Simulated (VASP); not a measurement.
# Ca (Cmcm) in VASP: a series of runs

The runs below take Ca through electric field gradients, with PBEsol.

Everything below comes from runs of VASP 6.6.1. Logs are shortened: lines on timing, memory, paths and dates and some standing lists are left out, and cuts for length are marked.

## Step 1: The cell of the first run

The structure is orthorhombic, space group Cmcm (No. 63). The conventional cell has a = 3.994 Å, b = 6.880 Å, c = 6.595 Å, α = 90.00°, β = 90.00°, γ = 90.00°. Ca (site symmetry m2m) has 12 Ca at 3.98 to 4.03 Å within 5.2 Å.

## Step 2: Electric field gradients, PBEsol (45.31 Å³/atom)

INCAR

```
PREC = Accurate
ENCUT = 520
EDIFF = 1E-8
ISMEAR = -1
SIGMA = 0.05
LREAL = F
LASPH = T
NELM = 80
ALGO = Normal
ISIF = 2
LWAVE = F
LCHARG = F
GGA = PS
LEFG = T
NBANDS = 17
```

KPOINTS

```
regular mesh
0
Gamma
  11 11 6
```

POSCAR

```
Ca
1.0
    1.9972168119     -3.4401728064      0.0000000000
    1.9972168119      3.4401728064      0.0000000000
    0.0000000000      0.0000000000      6.5947677699
Ca
2
Direct
    0.8355866000      0.1644134000      0.2500000000
    0.1644134000      0.8355866000      0.7500000000
```

Potentials or basis: VASP PAW PBE potentials, release 64 (Ca_sv).

Launch:

```sh
$ cat potpaw_PBE.64/Ca_sv/POTCAR > POTCAR
$ mpirun -np 1 vasp_std > vasp.out
```

OUTCAR:

```text
PREC = Accurate
   ENCUT = 520
   EDIFF = 1E-8
   ISMEAR = -1
   LREAL = F
   LASPH = T
   NELM = 80
   ISIF = 2
   GGA = PS

 ion  position               nearest neighbor table
   1  0.836  0.164  0.250-
   2  0.164  0.836  0.750-

  LATTYP: Found a base centered orthorhombic cell.
 ALAT       =     3.9944336238
 B/A-ratio  =     1.7224834009
 C/A-ratio  =     1.6509894496

  Lattice vectors:

 A1 = (   1.9972168119,  -3.4401728064,   0.0000000000)
 A2 = (   1.9972168119,   3.4401728064,   0.0000000000)
 A3 = (   0.0000000000,   0.0000000000,   6.5947677699)

Analysis of symmetry for initial positions (statically):
=====================================================================
 Subroutine PRICEL returns:
 Original cell was already a primitive cell.

 Routine SETGRP: Setting up the symmetry group for a
 base centered orthorhombic supercell.

 Subroutine GETGRP returns: Found  8 space group operations
 (whereof  4 operations were pure point group operations)
 out of a pool of  8 trial point group operations.

The static configuration has the point symmetry C_2h.
 The point group associated with its full space group is D_2h.

Analysis of symmetry for dynamics (positions and initial velocities):
=====================================================================
 Subroutine PRICEL returns:
 Original cell was already a primitive cell.

 Routine SETGRP: Setting up the symmetry group for a
 base centered orthorhombic supercell.

 Subroutine GETGRP returns: Found  8 space group operations
 (whereof  4 operations were pure point group operations)
 out of a pool of  8 trial point group operations.

The dynamic configuration has the point symmetry C_2h.
 The point group associated with its full space group is D_2h.

 Subroutine INISYM returns: Found  8 space group operations
 (whereof  4 operations are pure point group operations),
 and found     1 'primitive' translations

----------------------------------------------------------------------------------------

                                     Primitive cell

  volume of cell :      90.6223

  direct lattice vectors                    reciprocal lattice vectors
     1.997216812 -3.440172806  0.000000000     0.250348383 -0.145341536  0.000000000
     1.997216812  3.440172806  0.000000000     0.250348383  0.145341536  0.000000000
     0.000000000  0.000000000  6.594767770     0.000000000  0.000000000  0.151635362

  length of vectors
     3.977896923  3.977896923  6.594767770     0.289479663  0.289479663  0.151635362

  position of ions in fractional coordinates (direct lattice)
     0.835586600  0.164413400  0.250000000
     0.164413400  0.835586600  0.750000000

  ion indices of the primitive-cell ions
   primitive index   ion index
                 1           1
                 2           2

----------------------------------------------------------------------------------------

 KPOINTS: regular mesh

Automatic generation of k-mesh.
 Grid dimensions read from file:
 generate k-points for:   11   11    6

 Generating k-lattice:

  Cartesian coordinates                     Fractional coordinates (reciprocal lattice)
     0.022758944 -0.013212867  0.000000000     0.090909091  0.000000000  0.000000000
     0.022758944  0.013212867  0.000000000     0.000000000  0.090909091  0.000000000
     0.000000000  0.000000000  0.025272560     0.000000000  0.000000000  0.166666667

  Length of vectors
     0.026316333  0.026316333  0.025272560

  Shift w.r.t. Gamma in fractional coordinates (k-lattice)
     0.000000000  0.000000000  0.000000000

 Subroutine IBZKPT returns following result:
 ===========================================

 Found    144 irreducible k-points:

 Following reciprocal coordinates:
            Coordinates               Weight
  0.000000  0.000000  0.000000      1.000000
  0.090909 -0.000000  0.000000      4.000000
  0.181818 -0.000000  0.000000      4.000000
  0.272727 -0.000000  0.000000      4.000000
  0.363636 -0.000000  0.000000      4.000000
  0.454545 -0.000000  0.000000      4.000000
[... 16 lines left out ...]
 -0.272727  0.181818  0.000000      4.000000
 -0.181818  0.181818  0.000000      2.000000
 [... further k-points ...]
   k-points           NKPTS =    144   k-points in BZ     NKDIM =    144   number of bands    NBANDS=     17
   number of dos      NEDOS =    301   number of ions     NIONS =      2
   total plane-waves  NPLWV =  45000
   dimension x,y,z NGX =    30 NGY =   30 NGZ =   50
   dimension x,y,z NGXF=    60 NGYF=   60 NGZF=  100
   ions per type =               2
   NGX,Y,Z   is equivalent  to a cutoff of  12.54, 12.54, 12.60 a.u.
   NGXF,Y,Z  is equivalent  to a cutoff of  25.08, 25.08, 25.21 a.u.
 SYSTEM =  unknown system
   PREC   = accura    normal or accurate (medium, high low for compatibility)
   ISTART =      0    job   : 0-new  1-cont  2-samecut
   ICHARG =      2    charge: 1-file 2-atom 10-const
   ISPIN  =      1    spin polarized calculation?
   LNONCOLLINEAR =      F non collinear calculations
   LSORBIT =      F    spin-orbit coupling
   LASPH  =      T    aspherical Exc in radial PAW
   ENCUT  =  520.0 eV  38.22 Ry    6.18 a.u.   7.40  7.40 12.26*2*pi/ulx,y,z
   NELM   =     80;   NELMIN=  2; NELMDL= -5     # of ELM steps
   EDIFF  = 0.1E-07   stopping-criterion for ELM
   LREAL  =      F    real-space projection
   EDIFFG = 0.1E-06   stopping-criterion for IOM
   NSW    =      0    number of steps for IOM
   IBRION =     -1    ionic relax: 0-MD 1-quasi-New 2-CG
   NFREE  =      0    steps in history (QN), initial steepest desc. (CG)
   ISIF   =      2    stress and relaxation
   ISYM   =      2    0-nonsym 1-usesym 2-fastsym
   POTIM  = 0.5000    time-step for ionic-motion
   TEBEG  =    0.0;   TEEND  =   0.0 temperature during run
   PSTRESS=    0.0 pullay stress
   NELECT =      20.0000    total number of electrons
   NUPDOWN=      -1.0000    fix difference up-down
   EMIN   =  10.00;   EMAX   =-10.00  energy-range for DOS
   EFERMI =   0.00;   METHOD = LEGACY
   ISMEAR =    -1;   SIGMA  =   0.05  broadening in eV -4-tet -1-fermi 0-gaus
   EFERMI_NEDOS =   21; number of points for ismear=-14 and -15
   IALGO  =     38    algorithm
   IMIX   =      4    mixing-type and parameters
     AMIX     =   0.40;   BMIX     =  1.00
     AMIX_MAG =   1.60;   BMIX_MAG =  1.00
  volume/ion in A,a.u.               =      45.31       305.77
  Fermi-wavevector in a.u.,A,eV,Ry     =   0.989327  1.869557 13.316944  0.978768
  Thomas-Fermi vector in A             =   2.120918
   LORBIT       =      0    0 simple, 1 ext, 2 COOP (PROOUT), +10 PAW based schemes
   GGA     = PS    functional components
   LHFCALC =     F    Hartree Fock is set to
   AEXX    =    0.0000 exact exchange contribution
   IVDW    =     0    specifies the selected vdW correction
   LEPSILON=     F    determine dielectric tensor
   LRPA    =     F    only Hartree local field effects (RPA)
 non-spin polarized calculation
  energy-cutoff  :      520.00
  volume of cell :       90.62
 maximum number of plane-waves:      2473
 NGX is ok and might be reduce to    30
   NGX = 15   NGY = 15   NGZ = 25

 number of electron      19.9999999 magnetization

 Free energy of the ion-electron system (eV)
  ---------------------------------------------------
  ext. energy  EPLUGINS =         0.00000000
  ---------------------------------------------------
  free energy    TOTEN  =        -4.22551613 eV

  energy without entropy =       -4.20826861  energy(sigma->0) =       -4.21689237

 E-fermi :   1.6736     XC(G=0):  -7.5876

 val. band max:        1.6696762465   @ k =  -0.3636   0.0909   0.0000
 cond. band min:       1.6758294578   @ k =  -0.3636   0.2727   0.0000
 fundamental gap:      0.0061532113
 Fermi energy:         1.6736269491

 k-point     1 :       0.0000    0.0000    0.0000
  band No.  band energies     occupation
      1     -40.3820      2.00000
      2     -40.3727      2.00000
      3     -21.4805      2.00000
      4     -21.3980      2.00000
      5     -21.3965      2.00000
      6     -21.3833      2.00000
[... 9 lines left out ...]
     16       4.1513      0.00000
     17       4.5337      0.00000
[... 441 lines left out ...]
 k-point    24 :      -0.1818    0.1818    0.0000
  band No.  band energies     occupation
      1     -40.3793      2.00000
      2     -40.3713      2.00000
      3     -21.4695      2.00000
      4     -21.4232      2.00000
      5     -21.4092      2.00000
      6     -21.4045      2.00000
[... 9 lines left out ...]
     16       4.1939      0.00000
     17       4.2583      0.00000

 [... further k-points ...]

------------------------ aborting loop because EDIFF is reached ----------------------------------------

  FORCE on cell =-STRESS in cart. coord.  units (eV):
  Direction    XX          YY          ZZ          XY          YZ          ZX
  --------------------------------------------------------------------------------------
  -------------------------------------------------------------------------------------
  Total       -0.9272800     -0.8081440     -0.9789467      0.0000000      0.0000000      0.0000000
  in kB      -16.3940588    -14.2877675    -17.3075129      0.0000000      0.0000000      0.0000000
  external PRESSURE =     -15.9964464 kB  Pullay stress =       0.0000000 kB

 VOLUME and BASIS-vectors are now :
 -----------------------------------------------------------------------------
  energy-cutoff  :      520.00
  volume of cell :       90.62
      direct lattice vectors                 reciprocal lattice vectors
     1.997216812 -3.440172806  0.000000000     0.250348383 -0.145341536  0.000000000
     1.997216812  3.440172806  0.000000000     0.250348383  0.145341536  0.000000000
     0.000000000  0.000000000  6.594767770     0.000000000  0.000000000  0.151635362

 POSITION                                       TOTAL-FORCE (eV/Angst)
 -----------------------------------------------------------------------------------
      1.99722     -2.30895      1.64869         0.000000      0.015049     -0.000000
      1.99722      2.30895      4.94608         0.000000     -0.015049      0.000000
 -----------------------------------------------------------------------------------
    total drift:                                0.000000     -0.000000      0.000000

  FREE ENERGIE OF THE ION-ELECTRON SYSTEM (eV)
  ---------------------------------------------------
  free  energy   TOTEN  =        -4.2255161309 eV

  energy  without entropy=       -4.2082686124  energy(sigma->0) =       -4.21689237

 Electric field gradients (V/A^2)
---------------------------------------------------------------------
 ion       V_xx      V_yy      V_zz      V_xy      V_xz      V_yz
---------------------------------------------------------------------
   1       1.614     2.327    -3.941    -0.000     0.000    -0.000
   2       1.614     2.327    -3.941    -0.000    -0.000     0.000
---------------------------------------------------------------------

 Electric field gradients after diagonalization (V/A^2)
 (convention: |V_zz| > |V_xx| > |V_yy|)
----------------------------------------------------------------------
 ion       V_xx      V_yy      V_zz     asymmetry (V_yy - V_xx)/ V_zz
----------------------------------------------------------------------
   1       2.327     1.614    -3.941       0.181
   2       2.327     1.614    -3.941       0.181
----------------------------------------------------------------------

           NMR quadrupolar parameters

 Cq : quadrupolar parameter    Cq=e*Q*V_zz/h
 eta: asymmetry parameters     (V_yy - V_xx)/ V_zz
 Q  : nuclear electric quadrupole moment in mb (millibarn)
----------------------------------------------------------------------
 ion       Cq(MHz)       eta       Q (mb)
----------------------------------------------------------------------
   1      -0.010       0.181       1.000
   2      -0.010       0.181       1.000
----------------------------------------------------------------------
```

It took 4.3 min on 1 thread of Intel Xeon Platinum 8259CL at 2.50GHz (Skylake/Cascade Lake), shared host; peak memory 0.33 GiB.

Results:

```
Free energy                             : -4.2255 eV
Pressure                                : -1.6 GPa
Largest force                           : 0.015 eV/Å
Band gap on the k mesh                  : zero (bands 10 and 11 overlap by 0.50 eV)
Largest electric field gradient by atom : Ca -3.9 V/Å²
```

Forces in eV/Å, atoms in the order of the input:
```
Ca   0.000  0.015  0.000
Ca   0.000 -0.015  0.000
```

Stress tensor (GPa, compression positive):
```
-1.64  0.00  0.00
 0.00 -1.43  0.00
 0.00  0.00 -1.73
```

Levels at points of the mesh, in eV from the Fermi level:
| k point | band 8 | band 9 | band 10 | band 11 | band 12 | band 13 |
| --- | --- | --- | --- | --- | --- | --- |
| (0.00, 0.00, 0.00) | -23.05 | -3.96 | -1.08 | -0.30 | 2.11 | 2.16 |
| (0.00, 0.00, 0.50) | -23.06 | -3.01 | -3.01 | 1.29 | 1.29 | 2.15 |

Electric field gradients, principal values (V/Å²):
```
atom  least  middle  greatest (by size)
1 Ca  1.614   2.327              -3.941
2 Ca  1.614   2.327              -3.941
```

Caveat: without QUAD_EFG the Cq values of the log hold for a quadrupole moment of 1 mb, not for the nuclei; the PAW data sets were made with another functional, which shifts forces and pressure a little.

(Continued in part 2 of 3.)

The gap in the log of VASP goes by the Fermi energy; the results here count the filled bands.